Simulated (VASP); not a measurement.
Input of a VASP 6.6.1 run:

The input INCAR:

```
SYSTEM = Be
  PREC = Accurate
  ENCUT = 600
  EDIFF = 1E-7
  ISMEAR = -1
  SIGMA = 0.1
  LREAL = .False.
  LASPH = .True.
  NELM = 60
  ALGO = Normal
  ISIF = 3
  LWAVE = .False.
  LCHARG = .False.
  GGA = PS
  IBRION = 2
  NSW = 80
  EDIFFG = -0.002
  PSTRESS = 947.0
```

KPOINTS

```
Automatic mesh
0
Gamma
  24 24 14
  0 0 0
```

File POSCAR:

```
Be
1.0
    1.9685479459      0.0000000000      0.0000000000
   -0.9842739729      1.7048125297      0.0000000000
    0.0000000000      0.0000000000      3.1389202996
Be
2
Direct
    0.3333333333      0.6666666667      0.2500000000
    0.6666666667      0.3333333333      0.7500000000
```

Potentials or basis: VASP PAW PBE potentials, release 64 (Be).

Launch:

```console
$ cat potpaw_PBE.64/Be/POTCAR > POTCAR
$ mpirun -np 1 vasp_std > vasp.out
```

Problem. Estimate the relaxed volume.

Solution. 5.28 Å³/atom.

Problem. Estimate the relaxed cell.

Solution. a = 1.968 Å, b = 1.968 Å, c = 3.148 Å, α = 90.00°, β = 90.00°, γ = 120.00°.

Final structure:
```
Be
1.0
     1.96846    0.00000    0.00000
    -0.98423    1.70473    0.00000
     0.00000    0.00000    3.14781
Be
2
Direct
  0.33333 0.66667 0.25000
  0.66667 0.33333 0.75000
```

Caveat: the cell is relaxed towards a set pressure, so the run minimises the enthalpy, not the energy; the PAW data sets were made with another functional, which shifts forces and pressure a little.

Timing: a run of the PBEsol cell relaxation behind this (2 atoms in its input) took 27 s of wall time on one MPI rank of Intel Xeon 8481C. The host was shared, so the time is rough.
